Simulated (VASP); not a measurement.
# GaP (F-43m) in VASP: single point with PBE

Aim: the single point of GaP with PBE.

Everything below comes from runs of VASP 6.6.1. Logs are shortened: lines on timing, memory, paths and dates and some standing lists are left out, and cuts for length are marked.

## Step 1: The cell of the first run

Symmetry: F-43m, No. 216, cubic system. The conventional cell has a = 5.452 Å, b = 5.452 Å, c = 5.452 Å, α = 90.00°, β = 90.00°, γ = 90.00°. Ga (site symmetry -43m) has 4 P at 2.36 Å within 3.1 Å. P (site symmetry -43m) has 4 Ga at 2.36 Å within 3.1 Å.

## Step 2: Single point, PBE, non-collinear spin, zero start, spin-orbit coupling

Contents of INCAR:

```
SYSTEM = GaP
PREC = Accurate
ENCUT = 500
EDIFF = 1E-6
ISMEAR = 0
SIGMA = 0.01
LREAL = .FALSE.
LASPH = .TRUE.
NELM = 200
ALGO = Normal
ISIF = 2
LWAVE = .FALSE.
LCHARG = .FALSE.
MAGMOM = 0 0 0 0 0 0
LORBIT = 11
LSORBIT = .TRUE.
GGA_COMPAT = .FALSE.
LORBMOM = .TRUE.
GGA = PE
NBANDS = 30
```

Contents of KPOINTS:

```
regular mesh
0
G
  7 7 7
  0 0 0
```

Contents of POSCAR:

```
GaP
1.0
    0.0000000000      2.7258120000      2.7258120000
    2.7258120000      0.0000000000      2.7258120000
    2.7258120000      2.7258120000      0.0000000000
Ga P
1 1
Direct
    0.0000000000      0.0000000000      0.0000000000
    0.2500000000      0.2500000000      0.2500000000
```

Potentials or basis: VASP PAW PBE potentials, release 64 (Ga_d, P).

On the command line:

```
cat potpaw_PBE.64/Ga_d/POTCAR potpaw_PBE.64/P/POTCAR > POTCAR
mpirun -np 1 vasp_ncl > vasp.out
```

OUTCAR:

```text
SYSTEM = GaP
   PREC = Accurate
   ENCUT = 500
   EDIFF = 1E-6
   ISMEAR = 0
   LREAL = .FALSE.
   LASPH = .TRUE.
   NELM = 200
   ISIF = 2
   LORBIT = 11
   LSORBIT = .TRUE.
   GGA = PE

 ion  position               nearest neighbor table
   1  0.000  0.000  0.000-   2 2.36   2 2.36   2 2.36   2 2.36
   2  0.250  0.250  0.250-   1 2.36   1 2.36   1 2.36   1 2.36

  LATTYP: Found a face centered cubic cell.
 ALAT       =     5.4516240000

  Lattice vectors:

 A1 = (   0.0000000000,   2.7258120000,   2.7258120000)
 A2 = (   2.7258120000,   0.0000000000,   2.7258120000)
 A3 = (   2.7258120000,   2.7258120000,   0.0000000000)

Analysis of symmetry for initial positions (statically):
=====================================================================
 Subroutine PRICEL returns:
 Original cell was already a primitive cell.

 Routine SETGRP: Setting up the symmetry group for a
 face centered cubic supercell.

 Subroutine GETGRP returns: Found 24 space group operations
 (whereof 24 operations were pure point group operations)
 out of a pool of 48 trial point group operations.

The static configuration has the point symmetry T_d .

Analysis of symmetry for dynamics (positions and initial velocities):
=====================================================================
 Subroutine PRICEL returns:
 Original cell was already a primitive cell.

 Routine SETGRP: Setting up the symmetry group for a
 face centered cubic supercell.

 Subroutine GETGRP returns: Found 24 space group operations
 (whereof 24 operations were pure point group operations)
 out of a pool of 48 trial point group operations.

The dynamic configuration has the point symmetry T_d .

Analysis of structural, dynamic, and magnetic symmetry:
=====================================================================
 Subroutine PRICEL returns:
 Original cell was already a primitive cell.

 Routine SETGRP: Setting up the symmetry group for a
 face centered cubic supercell.

 Subroutine GETGRP returns: Found 24 space group operations
 (whereof 24 operations were pure point group operations)
 out of a pool of 48 trial point group operations.

The overall configuration has the point symmetry T_d .

 Subroutine INISYM returns: Found 24 space group operations
 (whereof 24 operations are pure point group operations),
 and found     1 'primitive' translations

----------------------------------------------------------------------------------------

                                     Primitive cell

  volume of cell :      40.5058

  direct lattice vectors                    reciprocal lattice vectors
     0.000000000  2.725812000  2.725812000    -0.183431579  0.183431579  0.183431579
     2.725812000  0.000000000  2.725812000     0.183431579 -0.183431579  0.183431579
     2.725812000  2.725812000  0.000000000     0.183431579  0.183431579 -0.183431579

  length of vectors
     3.854880299  3.854880299  3.854880299     0.317712815  0.317712815  0.317712815

  position of ions in fractional coordinates (direct lattice)
     0.000000000  0.000000000  0.000000000
     0.250000000  0.250000000  0.250000000

  ion indices of the primitive-cell ions
   primitive index   ion index
                 1           1
                 2           2

----------------------------------------------------------------------------------------

 KPOINTS: regular mesh

Automatic generation of k-mesh.
 Grid dimensions read from file:
 generate k-points for:    7    7    7

 Generating k-lattice:

  Cartesian coordinates                     Fractional coordinates (reciprocal lattice)
    -0.026204511  0.026204511  0.026204511     0.142857143  0.000000000  0.000000000
     0.026204511 -0.026204511  0.026204511     0.000000000  0.142857143  0.000000000
     0.026204511  0.026204511 -0.026204511     0.000000000  0.000000000  0.142857143

  Length of vectors
     0.045387545  0.045387545  0.045387545

  Shift w.r.t. Gamma in fractional coordinates (k-lattice)
     0.000000000  0.000000000  0.000000000

 Subroutine IBZKPT returns following result:
 ===========================================

 Found     30 irreducible k-points:

 Following reciprocal coordinates:
            Coordinates               Weight
  0.000000  0.000000  0.000000      1.000000
  0.142857  0.000000  0.000000      4.000000
 -0.142857  0.000000  0.000000      4.000000
  0.285714  0.000000  0.000000      4.000000
 -0.285714  0.000000  0.000000      4.000000
  0.428571  0.000000  0.000000      4.000000
[... 16 lines left out ...]
 -0.285714  0.285714  0.000000     12.000000
  0.428571  0.428571  0.000000      6.000000
 [... further k-points ...]
   k-points           NKPTS =     30   k-points in BZ     NKDIM =     30   number of bands    NBANDS=     30
   number of dos      NEDOS =    301   number of ions     NIONS =      2
[... 19 lines left out ...]
   NSW    =      0    number of steps for IOM
   IBRION =     -1    ionic relax: 0-MD 1-quasi-New 2-CG
   NFREE  =      0    steps in history (QN), initial steepest desc. (CG)
   ISIF   =      2    stress and relaxation
   ISYM   =      2    0-nonsym 1-usesym 2-fastsym
   POTIM  = 0.5000    time-step for ionic-motion
   TEBEG  =    0.0;   TEEND  =   0.0 temperature during run
   PSTRESS=    0.0 pullay stress
   NELECT =      18.0000    total number of electrons
   NUPDOWN=      -1.0000    fix difference up-down
   EMIN   =  10.00;   EMAX   =-10.00  energy-range for DOS
   EFERMI =   0.00;   METHOD = LEGACY
   ISMEAR =     0;   SIGMA  =   0.01  broadening in eV -4-tet -1-fermi 0-gaus
   EFERMI_NEDOS =   21; number of points for ismear=-14 and -15
   IALGO  =     38    algorithm
   IMIX   =      4    mixing-type and parameters
     AMIX     =   0.40;   BMIX     =  1.00
     AMIX_MAG =   1.60;   BMIX_MAG =  1.00
  volume/ion in A,a.u.               =      20.25       136.67
  Fermi-wavevector in a.u.,A,eV,Ry     =   1.249280  2.360797 21.234618  1.560700
  Thomas-Fermi vector in A             =   2.383328
   LORBIT       =     11    0 simple, 1 ext, 2 COOP (PROOUT), +10 PAW based schemes
   GGA     = PE    functional components
   LHFCALC =     F    Hartree Fock is set to
   AEXX    =    0.0000 exact exchange contribution
   IVDW    =     0    specifies the selected vdW correction
   LEPSILON=     F    determine dielectric tensor
   LRPA    =     F    only Hartree local field effects (RPA)
 Gauss-broadening in eV      SIGMA  =   0.01
  energy-cutoff  :      500.00
  volume of cell :       40.51
 maximum number of plane-waves:      2080
   NGX = 13   NGY = 13   NGZ = 13

 number of electron      18.0000016 magnetization       0.0000000      0.0000000      0.0000000

 number of electron      18.0000016 magnetization       0.0000000     -0.0000000      0.0000000

 number of electron      18.0000016 magnetization      -0.0000000     -0.0000000     -0.0000000

 Free energy of the ion-electron system (eV)
  ---------------------------------------------------
  ext. energy  EPLUGINS =         0.00000000
  ---------------------------------------------------
  free energy    TOTEN  =        -9.11899458 eV

  energy without entropy =       -9.11899458  energy(sigma->0) =       -9.11899458

 E-fermi :   4.7828     XC(G=0):  -9.8292

 val. band max:        4.6750415140   @ k =   0.0000   0.0000   0.0000
 cond. band min:       6.2391167033   @ k =   0.4286   0.4286   0.0000
 fundamental gap:      1.5640751894
 Fermi energy:         4.7827504767

 k-point     1 :       0.0000    0.0000    0.0000
  band No.  band energies     occupation
      1     -10.1413      1.00000
      2     -10.1413      1.00000
      3     -10.1413      1.00000
      4     -10.1413      1.00000
      5      -9.7235      1.00000
      6      -9.7235      1.00000
[... 781 lines left out ...]
     29      16.7983      0.00000
     30      16.7983      0.00000

 [... further k-points ...]
[... 5 lines left out ...]
  --------------------------------------------------------------------------------------
  -------------------------------------------------------------------------------------
  Total        0.5876974      0.5876974      0.5876974      0.0000000      0.0000000     -0.0000000
  in kB       23.2459176     23.2459176     23.2459176      0.0000000      0.0000000     -0.0000000
  external PRESSURE =      23.2459176 kB  Pullay stress =       0.0000000 kB

 VOLUME and BASIS-vectors are now :
 -----------------------------------------------------------------------------
  energy-cutoff  :      500.00
  volume of cell :       40.51
      direct lattice vectors                 reciprocal lattice vectors
     0.000000000  2.725812000  2.725812000    -0.183431579  0.183431579  0.183431579
     2.725812000  0.000000000  2.725812000     0.183431579 -0.183431579  0.183431579
     2.725812000  2.725812000  0.000000000     0.183431579  0.183431579 -0.183431579

 POSITION                                       TOTAL-FORCE (eV/Angst)
 -----------------------------------------------------------------------------------
      0.00000      0.00000      0.00000        -0.000000     -0.000000     -0.000000
      1.36291      1.36291      1.36291         0.000000      0.000000      0.000000
 -----------------------------------------------------------------------------------
    total drift:                                0.000001      0.000001      0.000001

  FREE ENERGIE OF THE ION-ELECTRON SYSTEM (eV)
  ---------------------------------------------------
  free  energy   TOTEN  =        -9.1189945816 eV

  energy  without entropy=       -9.1189945816  energy(sigma->0) =       -9.11899458

 orbital moment (x)

 # of ion     p       d       tot
 ----------------------------------------
  1        -0.000  -0.000  -0.000
  2        -0.000   0.000  -0.000
 ----------------------------------------
           -0.000  -0.000  -0.000

 orbital moment (y)

 # of ion     p       d       tot
 ----------------------------------------
  1         0.000   0.000   0.000
  2         0.000   0.000   0.000
 ----------------------------------------
            0.000   0.000   0.000

 orbital moment (z)

 # of ion     p       d       tot
 ----------------------------------------
  1         0.000  -0.000  -0.000
  2         0.000   0.000   0.000
 ----------------------------------------
            0.000  -0.000  -0.000

 Spin-Orbit-Coupling matrix elements

 Ion:    1  E_soc:     -0.0117026
 l=   1
     0.0000000    -0.0010981    -0.0010981
    -0.0010981     0.0000000    -0.0010981
    -0.0010981    -0.0010981     0.0000000
 l=   2
     0.0000000    -0.0001737     0.0000000    -0.0001737    -0.0006787
    -0.0001737     0.0000000    -0.0005090    -0.0001737    -0.0001697
     0.0000000    -0.0005090     0.0000000    -0.0005090     0.0000000
    -0.0001737    -0.0001737    -0.0005090     0.0000000    -0.0001697
    -0.0006787    -0.0001697     0.0000000    -0.0001697     0.0000000
 l=   3
     0.0000000     0.0000000     0.0000000     0.0000000     0.0000000     0.0000000     0.0000000
     0.0000000     0.0000000     0.0000000     0.0000000     0.0000000     0.0000000     0.0000000
     0.0000000     0.0000000     0.0000000     0.0000000     0.0000000     0.0000000     0.0000000
     0.0000000     0.0000000     0.0000000     0.0000000     0.0000000     0.0000000     0.0000000
     0.0000000     0.0000000     0.0000000     0.0000000     0.0000000     0.0000000     0.0000000
     0.0000000     0.0000000     0.0000000     0.0000000     0.0000000     0.0000000     0.0000000
     0.0000000     0.0000000     0.0000000     0.0000000     0.0000000     0.0000000     0.0000000

 Ion:    2  E_soc:     -0.0008895
 l=   1
     0.0000000    -0.0001483    -0.0001483
    -0.0001483     0.0000000    -0.0001483
    -0.0001483    -0.0001483     0.0000000
 l=   2
     0.0000000     0.0000000     0.0000000     0.0000000     0.0000000
     0.0000000     0.0000000     0.0000000     0.0000000     0.0000000
     0.0000000     0.0000000     0.0000000     0.0000000     0.0000000
     0.0000000     0.0000000     0.0000000     0.0000000     0.0000000
     0.0000000     0.0000000     0.0000000     0.0000000     0.0000000
 l=   3
     0.0000000     0.0000000     0.0000000     0.0000000     0.0000000     0.0000000     0.0000000
     0.0000000     0.0000000     0.0000000     0.0000000     0.0000000     0.0000000     0.0000000
     0.0000000     0.0000000     0.0000000     0.0000000     0.0000000     0.0000000     0.0000000
     0.0000000     0.0000000     0.0000000     0.0000000     0.0000000     0.0000000     0.0000000
     0.0000000     0.0000000     0.0000000     0.0000000     0.0000000     0.0000000     0.0000000
     0.0000000     0.0000000     0.0000000     0.0000000     0.0000000     0.0000000     0.0000000
     0.0000000     0.0000000     0.0000000     0.0000000     0.0000000     0.0000000     0.0000000

 total charge

# of ion       s       p       d       tot
------------------------------------------
    1        0.860   0.849  10.012  11.721
    2        1.020   1.526   0.000   2.546
--------------------------------------------------
tot          1.880   2.374  10.012  14.267

 magnetization (x)

# of ion       s       p       d       tot
------------------------------------------
    1       -0.000   0.000  -0.000   0.000
    2        0.000   0.000   0.000   0.000
--------------------------------------------------
tot         -0.000   0.000  -0.000   0.000

 magnetization (y)

# of ion       s       p       d       tot
------------------------------------------
    1        0.000  -0.000   0.000  -0.000
    2        0.000   0.000   0.000   0.000
--------------------------------------------------
tot          0.000   0.000   0.000   0.000

 magnetization (z)

# of ion       s       p       d       tot
------------------------------------------
    1        0.000   0.000  -0.000   0.000
    2        0.000   0.000   0.000   0.000
--------------------------------------------------
tot          0.000   0.000  -0.000   0.000
```

Wall time 2.7 min (1 thread of Intel Xeon 8481C, shared host); peak memory 0.26 GiB.

What came out:

```yaml
Free_energy: -9.1190 eV
Pressure: 2.3 GPa
Net_moment: 0.00 μB per cell
Valence_electrons_inside_the_program's_atomic_spheres: Ga 11.72; P 2.55
```

Moments on the atoms (μB; x, y, z):
```
Ga  0.00 0.00 0.00
P   0.00 0.00 0.00
```
